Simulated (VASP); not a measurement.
# In3GaAs4 (Pmm2) in VASP: a series of runs

In3GaAs4 is run at these levels: PBE; tasks: single point.

Program: VASP 6.6.1. These are calculated values, not measurements. Logs are shortened: lines on timing, memory, paths and dates and some standing lists are left out, and cuts for length are marked.

**1. The cell of the first run**

Symmetry: Pmm2, No. 25, orthorhombic system. Conventional cell: a = 4.238 Å, b = 8.485 Å, c = 6.000 Å, α = 90.00°, β = 90.00°, γ = 90.00°. Within 3.3 Å of Ga (site symmetry mm2) lie 4 As at 2.47 to 2.51 Å. As (site symmetry mm2) has 2 Ga at 2.51 Å and 2 In at 2.64 Å within 3.3 Å. As (site symmetry m) has 1 Ga at 2.47 Å and 3 In at 2.63 to 2.66 Å within 3.3 Å. Within 3.5 Å of As (site symmetry mm2) lie 4 In at 2.63 Å. Within 3.5 Å of In (site symmetry m) lie 4 As at 2.63 to 2.64 Å. Within 3.5 Å of In (site symmetry mm2) lie 4 As at 2.63 to 2.66 Å.

**2. Single point, PBE**

The input, INCAR:

```
PREC = Accurate
ENCUT = 520
EDIFF = 1E-7
ISMEAR = -1
SIGMA = 0.02
LREAL = F
LASPH = T
NELM = 100
ALGO = Normal
ISIF = 2
LWAVE = F
LCHARG = T
GGA = PE
LELF = T
LVHAR = T
NBANDS = 46
```

The input, KPOINTS:

```
Automatic mesh
0
Gamma
  6 4 4
```

The input, POSCAR:

```
In3GaAs4
1.0
    4.2376102720      0.0000000000      0.0000000000
    0.0000000000      8.4854325061      0.0000000000
    0.0000000000      0.0000000000      5.9999625129
Ga As In
1 4 3
Direct
    0.0000000000      0.0000000000     -0.0030529759
    0.5000000000      0.0000000000      0.2215056851
    0.0000000000      0.2376348961      0.7602462011
    0.5000000000      0.5000000000      0.2599697690
    0.0000000000      0.7623651039      0.7602462011
    0.5000000000      0.2408444642      0.4997458212
    0.0000000000      0.5000000000      0.0015934771
    0.5000000000      0.7591555358      0.4997458212
```

Potentials or basis: VASP PAW PBE potentials, release 64 (Ga_d, As, In_d).

Launch:

```bash
> cat potpaw_PBE.64/Ga_d/POTCAR potpaw_PBE.64/As/POTCAR potpaw_PBE.64/In_d/POTCAR > POTCAR
> mpirun -np 1 vasp_std > vasp.out
```

OUTCAR:

```text
PREC = Accurate
   ENCUT = 520
   EDIFF = 1E-7
   ISMEAR = -1
   LREAL = F
   LASPH = T
   NELM = 100
   ISIF = 2
   GGA = PE

 ion  position               nearest neighbor table
   1  0.000  0.000  0.997-   3 2.47   5 2.47   2 2.51   2 2.51
   2  0.500  0.000  0.222-   1 2.51   1 2.51   8 2.64   6 2.64
   3  0.000  0.238  0.760-   1 2.47   6 2.63   6 2.63   7 2.66
   4  0.500  0.500  0.260-   7 2.63   7 2.63   8 2.63   6 2.63
   5  0.000  0.762  0.760-   1 2.47   8 2.63   8 2.63   7 2.66
   6  0.500  0.241  0.500-   4 2.63   3 2.63   3 2.63   2 2.64
   7  0.000  0.500  0.002-   4 2.63   4 2.63   5 2.66   3 2.66
   8  0.500  0.759  0.500-   4 2.63   5 2.63   5 2.63   2 2.64

  LATTYP: Found a simple orthorhombic cell.
 ALAT       =     4.2376102720
 B/A-ratio  =     1.4158835116
 C/A-ratio  =     2.0024098398

  Lattice vectors:

 A1 = (  -4.2376102720,   0.0000000000,   0.0000000000)
 A2 = (   0.0000000000,   0.0000000000,   5.9999625129)
 A3 = (   0.0000000000,   8.4854325061,   0.0000000000)

Analysis of symmetry for initial positions (statically):
=====================================================================
 Subroutine PRICEL returns:
 Original cell was already a primitive cell.

 Routine SETGRP: Setting up the symmetry group for a
 simple orthorhombic supercell.

 Subroutine GETGRP returns: Found  4 space group operations
 (whereof  4 operations were pure point group operations)
 out of a pool of  8 trial point group operations.

The static configuration has the point symmetry C_2v.

Analysis of symmetry for dynamics (positions and initial velocities):
=====================================================================
 Subroutine PRICEL returns:
 Original cell was already a primitive cell.

 Routine SETGRP: Setting up the symmetry group for a
 simple orthorhombic supercell.

 Subroutine GETGRP returns: Found  4 space group operations
 (whereof  4 operations were pure point group operations)
 out of a pool of  8 trial point group operations.

The dynamic configuration has the point symmetry C_2v.

 Subroutine INISYM returns: Found  4 space group operations
 (whereof  4 operations are pure point group operations),
 and found     1 'primitive' translations

----------------------------------------------------------------------------------------

                                     Primitive cell

  volume of cell :     215.7464

  direct lattice vectors                    reciprocal lattice vectors
     4.237610272  0.000000000  0.000000000     0.235982060  0.000000000  0.000000000
     0.000000000  8.485432506  0.000000000     0.000000000  0.117849031  0.000000000
     0.000000000  0.000000000  5.999962513     0.000000000  0.000000000  0.166667708

  length of vectors
     4.237610272  8.485432506  5.999962513     0.235982060  0.117849031  0.166667708

  position of ions in fractional coordinates (direct lattice)
     0.000000000  0.000000000  0.996947024
     0.500000000  0.000000000  0.221505685
     0.000000000  0.237634896  0.760246201
     0.500000000  0.500000000  0.259969769
     0.000000000  0.762365104  0.760246201
     0.500000000  0.240844464  0.499745821
     0.000000000  0.500000000  0.001593477
     0.500000000  0.759155536  0.499745821

  ion indices of the primitive-cell ions
   primitive index   ion index
                 1           1
                 2           2
                 3           3
                 4           4
                 5           5
                 6           6
                 7           7
                 8           8

----------------------------------------------------------------------------------------

 KPOINTS: Automatic mesh

Automatic generation of k-mesh.
 Grid dimensions read from file:
 generate k-points for:    6    4    4

 Generating k-lattice:

  Cartesian coordinates                     Fractional coordinates (reciprocal lattice)
     0.039330343  0.000000000  0.000000000     0.166666667  0.000000000  0.000000000
     0.000000000  0.029462258  0.000000000     0.000000000  0.250000000  0.000000000
     0.000000000  0.000000000  0.041666927     0.000000000  0.000000000  0.250000000

  Length of vectors
     0.039330343  0.029462258  0.041666927

  Shift w.r.t. Gamma in fractional coordinates (k-lattice)
     0.000000000  0.000000000  0.000000000

 Subroutine IBZKPT returns following result:
 ===========================================

 Found     36 irreducible k-points:

 Following reciprocal coordinates:
            Coordinates               Weight
  0.000000  0.000000  0.000000      1.000000
  0.166667  0.000000  0.000000      2.000000
  0.333333  0.000000  0.000000      2.000000
  0.500000  0.000000  0.000000      1.000000
  0.000000  0.250000  0.000000      2.000000
  0.166667  0.250000  0.000000      4.000000
[... 16 lines left out ...]
  0.333333  0.500000  0.250000      4.000000
  0.500000  0.500000  0.250000      2.000000
 [... further k-points ...]
   k-points           NKPTS =     36   k-points in BZ     NKDIM =     36   number of bands    NBANDS=     46
   number of dos      NEDOS =    301   number of ions     NIONS =      8
   total plane-waves  NPLWV =  98304
   dimension x,y,z NGX =    32 NGY =   64 NGZ =   48
   dimension x,y,z NGXF=    64 NGYF=  128 NGZF=   96
   ions per type =               1   4   3
   NGX,Y,Z   is equivalent  to a cutoff of  12.55, 12.54, 13.30 a.u.
   NGXF,Y,Z  is equivalent  to a cutoff of  25.11, 25.08, 26.60 a.u.
 SYSTEM =  unknown system
   PREC   = accura    normal or accurate (medium, high low for compatibility)
   ISTART =      0    job   : 0-new  1-cont  2-samecut
   ICHARG =      2    charge: 1-file 2-atom 10-const
   ISPIN  =      1    spin polarized calculation?
   LNONCOLLINEAR =      F non collinear calculations
   LSORBIT =      F    spin-orbit coupling
   LASPH  =      T    aspherical Exc in radial PAW
   ENCUT  =  520.0 eV  38.22 Ry    6.18 a.u.   7.88 15.78 11.16*2*pi/ulx,y,z
   NELM   =    100;   NELMIN=  2; NELMDL= -5     # of ELM steps
   EDIFF  = 0.1E-06   stopping-criterion for ELM
   LREAL  =      F    real-space projection
   EDIFFG = 0.1E-05   stopping-criterion for IOM
   NSW    =      0    number of steps for IOM
   IBRION =     -1    ionic relax: 0-MD 1-quasi-New 2-CG
   NFREE  =      0    steps in history (QN), initial steepest desc. (CG)
   ISIF   =      2    stress and relaxation
   ISYM   =      2    0-nonsym 1-usesym 2-fastsym
   POTIM  = 0.5000    time-step for ionic-motion
   TEBEG  =    0.0;   TEEND  =   0.0 temperature during run
   PSTRESS=    0.0 pullay stress
   NELECT =      72.0000    total number of electrons
   NUPDOWN=      -1.0000    fix difference up-down
   EMIN   =  10.00;   EMAX   =-10.00  energy-range for DOS
   EFERMI =   0.00;   METHOD = LEGACY
   ISMEAR =    -1;   SIGMA  =   0.02  broadening in eV -4-tet -1-fermi 0-gaus
   EFERMI_NEDOS =   21; number of points for ismear=-14 and -15
   IALGO  =     38    algorithm
   IMIX   =      4    mixing-type and parameters
     AMIX     =   0.40;   BMIX     =  1.00
     AMIX_MAG =   1.60;   BMIX_MAG =  1.00
  volume/ion in A,a.u.               =      26.97       181.99
  Fermi-wavevector in a.u.,A,eV,Ry     =   1.135545  2.145870 17.544213  1.289463
  Thomas-Fermi vector in A             =   2.272250
   LORBIT       =      0    0 simple, 1 ext, 2 COOP (PROOUT), +10 PAW based schemes
   GGA     = PE    functional components
   LHFCALC =     F    Hartree Fock is set to
   AEXX    =    0.0000 exact exchange contribution
   IVDW    =     0    specifies the selected vdW correction
   LEPSILON=     F    determine dielectric tensor
   LRPA    =     F    only Hartree local field effects (RPA)
 non-spin polarized calculation
  energy-cutoff  :      520.00
  volume of cell :      215.75
 maximum number of plane-waves:      5866
 NGX is ok and might be reduce to    32
   NGX = 15   NGY = 31   NGZ = 23

 number of electron      72.0000022 magnetization

 Free energy of the ion-electron system (eV)
  ---------------------------------------------------
  ext. energy  EPLUGINS =         0.00000000
  ---------------------------------------------------
  free energy    TOTEN  =       -31.26473409 eV

  energy without entropy =      -31.26390091  energy(sigma->0) =      -31.26431750

 E-fermi :   4.1953     XC(G=0):  -9.1093

 val. band max:        4.1687990833   @ k =   0.0000   0.0000   0.0000
 cond. band min:       4.2000910289   @ k =   0.0000   0.0000   0.0000
 fundamental gap:      0.0312919457
 Fermi energy:         4.1953356626

 k-point     1 :       0.0000    0.0000    0.0000
  band No.  band energies     occupation
      1     -10.6340      2.00000
      2     -10.6236      2.00000
      3     -10.5827      2.00000
      4     -10.5487      2.00000
      5     -10.5279      2.00000
      6     -10.3342      2.00000
[... 38 lines left out ...]
     45       9.0921      0.00000
     46       9.3403      0.00000

 k-point     2 :       0.1667    0.0000    0.0000
  band No.  band energies     occupation
      1     -10.6309      2.00000
      2     -10.6247      2.00000
      3     -10.5877      2.00000
      4     -10.5477      2.00000
      5     -10.5296      2.00000
      6     -10.3331      2.00000
[... 38 lines left out ...]
     45       8.2260      0.00000
     46       8.7517      0.00000

 k-point     3 :       0.3333    0.0000    0.0000
  band No.  band energies     occupation
      1     -10.6289      2.00000
      2     -10.6272      2.00000
      3     -10.5933      2.00000
      4     -10.5453      2.00000
      5     -10.5330      2.00000
      6     -10.3407      2.00000
[... 38 lines left out ...]
     45       9.2380      0.00000
     46       9.4081      0.00000

 k-point     4 :       0.5000    0.0000    0.0000
  band No.  band energies     occupation
      1     -10.6305      2.00000
      2     -10.6285      2.00000
      3     -10.5935      2.00000
      4     -10.5439      2.00000
      5     -10.5348      2.00000
      6     -10.3486      2.00000
[... 920 lines left out ...]
     45       9.1105      0.00000
     46       9.2291      0.00000

 k-point    23 :       0.3333    0.5000    0.2500
  band No.  band energies     occupation
      1     -10.6276      2.00000
      2     -10.6254      2.00000
      3     -10.5921      2.00000
      4     -10.5449      2.00000
      5     -10.5330      2.00000
      6     -10.3280      2.00000
[... 38 lines left out ...]
     45       9.3816      0.00000
     46       9.5199      0.00000

 k-point    24 :       0.5000    0.5000    0.2500
  band No.  band energies     occupation
      1     -10.6294      2.00000
      2     -10.6261      2.00000
      3     -10.5924      2.00000
      4     -10.5436      2.00000
      5     -10.5347      2.00000
      6     -10.3385      2.00000
[... 38 lines left out ...]
     45       9.8312      0.00000
     46      10.0204      0.00000

 [... further k-points ...]

------------------------ aborting loop because EDIFF is reached ----------------------------------------

  FORCE on cell =-STRESS in cart. coord.  units (eV):
  Direction    XX          YY          ZZ          XY          YZ          ZX
  --------------------------------------------------------------------------------------
  -------------------------------------------------------------------------------------
  Total        3.0830661      3.1194536      3.1094220      0.0000000      0.0000000      0.0000000
  in kB       22.8954871     23.1657081     23.0912112      0.0000000      0.0000000      0.0000000
  external PRESSURE =      23.0508021 kB  Pullay stress =       0.0000000 kB

 VOLUME and BASIS-vectors are now :
 -----------------------------------------------------------------------------
  energy-cutoff  :      520.00
  volume of cell :      215.75
      direct lattice vectors                 reciprocal lattice vectors
     4.237610272  0.000000000  0.000000000     0.235982060  0.000000000  0.000000000
     0.000000000  8.485432506  0.000000000     0.000000000  0.117849031  0.000000000
     0.000000000  0.000000000  5.999962513     0.000000000  0.000000000  0.166667708

 POSITION                                       TOTAL-FORCE (eV/Angst)
 -----------------------------------------------------------------------------------
      0.00000      0.00000      5.98164         0.000000      0.000000      0.044736
      2.11881      0.00000      1.32903         0.000000      0.000000     -0.008257
      0.00000      2.01643      4.56145        -0.000000      0.037069     -0.004308
      2.11881      4.24272      1.55981         0.000000      0.000000      0.017501
      0.00000      6.46900      4.56145        -0.000000     -0.037069     -0.004308
      2.11881      2.04367      2.99846         0.000000     -0.008859     -0.005617
      0.00000      4.24272      0.00956         0.000000      0.000000     -0.034130
      2.11881      6.44176      2.99846         0.000000      0.008859     -0.005617
 -----------------------------------------------------------------------------------
    total drift:                                0.000000      0.000000      0.000274

  FREE ENERGIE OF THE ION-ELECTRON SYSTEM (eV)
  ---------------------------------------------------
  free  energy   TOTEN  =       -31.2647340854 eV

  energy  without entropy=      -31.2639009087  energy(sigma->0) =      -31.26431750
```

It took 8.3 min on 1 thread of Oxide Virtual Turin-like, shared host; peak memory 0.46 GiB.

Results:

```
Free energy            : -31.2647 eV
Pressure               : 2.3 GPa
Largest force          : 0.045 eV/Å
Band gap on the k mesh : 0.03 eV
```

Forces in eV/Å, atoms in the order of the input:
```
Ga   0.000  0.000  0.045
As   0.000  0.000 -0.008
As   0.000  0.037 -0.004
As   0.000  0.000  0.018
As   0.000 -0.037 -0.004
In   0.000 -0.009 -0.006
In   0.000  0.000 -0.034
In   0.000  0.009 -0.006
```

Levels at points of the mesh, in eV from the valence-band top:
```csv
k point,band 32,band 33,band 34,band 35,band 36,band 37,band 38,band 39,band 40,band 41
"(0.00, 0.00, 0.00)",-1.15,-0.90,-0.23,-0.05,0.00,0.03,1.48,1.88,2.47,2.83
"(0.50, 0.00, 0.00)",-2.35,-2.27,-2.23,-1.18,-0.92,1.54,1.58,1.89,2.03,2.34
"(0.00, 0.50, 0.00)",-1.76,-1.16,-1.07,-0.31,-0.12,1.38,1.99,2.05,2.37,3.71
"(0.50, 0.50, 0.00)",-2.45,-2.28,-2.13,-2.02,-1.95,2.57,2.60,2.61,2.83,2.84
"(0.00, 0.00, 0.50)",-1.28,-1.01,-0.97,-0.94,-0.83,0.71,1.04,2.15,2.21,2.70
"(0.50, 0.00, 0.50)",-2.87,-1.14,-0.99,-0.97,-0.83,0.77,0.99,4.02,4.21,4.30
"(0.00, 0.50, 0.50)",-1.43,-1.31,-1.10,-1.06,-1.03,1.64,2.09,2.11,2.21,3.96
"(0.50, 0.50, 0.50)",-2.67,-1.67,-1.65,-1.63,-1.61,2.67,2.70,2.74,2.88,3.96
```

Caveat: semilocal functionals underestimate gaps, and a narrow one can read as zero; spin-orbit coupling is left out, which moves the levels of the heavy elements.

**3. Single point, PBE**

This run uses another cell than the first one, of 28.06 Å³/atom.

The input, INCAR:

```
  PREC = Accurate
  ENCUT = 520
  EDIFF = 1E-6
  ISMEAR = -1
  SIGMA = 0.02
  LREAL = False
  LASPH = True
  NELM = 60
  ALGO = Normal
  ISIF = 2
  LWAVE = False
  LCHARG = True
  GGA = PE
  LELF = True
  LVHAR = True
  NBANDS = 46
```

The input, KPOINTS:

```
regular mesh
0
Gamma
  6 4 4
```

The input, POSCAR:

```
In3GaAs4
1.0
    4.2945347364      0.0000000000      0.0000000000
    0.0000000000      8.5983549050      0.0000000000
    0.0000000000      0.0000000000      6.0784263471
Ga As In
1 4 3
Direct
    0.0000000000      0.0000000000     -0.0030422966
    0.5000000000      0.0000000000      0.2222338451
    0.0000000000      0.2380407045      0.7599578785
    0.5000000000      0.5000000000      0.2596995126
    0.0000000000      0.7619592955      0.7599578785
    0.5000000000      0.2410056329      0.4997209998
    0.0000000000      0.5000000000      0.0017511823
    0.5000000000      0.7589943671      0.4997209998
```

Potentials or basis: VASP PAW PBE potentials, release 64 (Ga_d, As, In_d).

Launch:

```bash
> cat potpaw_PBE.64/Ga_d/POTCAR potpaw_PBE.64/As/POTCAR potpaw_PBE.64/In_d/POTCAR > POTCAR
> mpirun -np 1 vasp_std > vasp.out
```

It took 6.8 min on 1 thread of Oxide Virtual Turin-like, shared host; peak memory 0.47 GiB.

It converged, with:

| Item | Value |
| --- | --- |
| Free energy | -31.3285 eV |
| Pressure | 0.1 GPa |
| Largest force | 0.007 eV/Å |
| Band gap on the k mesh | 0.03 eV |

Forces on the atoms (eV/Å):
```
Ga   0.000  0.000 -0.001
As   0.000  0.000  0.007
As   0.000  0.004 -0.003
As   0.000  0.000  0.003
As   0.000 -0.004 -0.003
In   0.000  0.002 -0.001
In   0.000  0.000 -0.002
In   0.000 -0.002 -0.001
```

Levels at points of the mesh, in eV from the valence-band top:
| k point | band 34 | band 35 | band 36 | band 37 | band 38 | band 39 |
| --- | --- | --- | --- | --- | --- | --- |
| (0.00, 0.00, 0.00) | -0.45 | -0.04 | 0.00 | 0.03 | 1.52 | 1.87 |
| (0.50, 0.00, 0.00) | -2.11 | -1.11 | -0.87 | 1.61 | 1.64 | 1.88 |
| (0.00, 0.50, 0.00) | -1.00 | -0.29 | -0.12 | 1.30 | 1.84 | 2.00 |
| (0.50, 0.50, 0.00) | -2.01 | -1.91 | -1.84 | 2.53 | 2.61 | 2.62 |
| (0.00, 0.00, 0.50) | -0.92 | -0.89 | -0.78 | 0.64 | 0.95 | 2.13 |
| (0.50, 0.00, 0.50) | -0.94 | -0.91 | -0.79 | 0.69 | 0.90 | 3.89 |
| (0.00, 0.50, 0.50) | -1.03 | -1.00 | -0.97 | 1.56 | 1.98 | 1.99 |
| (0.50, 0.50, 0.50) | -1.56 | -1.53 | -1.51 | 2.56 | 2.59 | 2.63 |

Caveat: semilocal functionals underestimate gaps, and a narrow one can read as zero; spin-orbit coupling is left out, which moves the levels of the heavy elements.
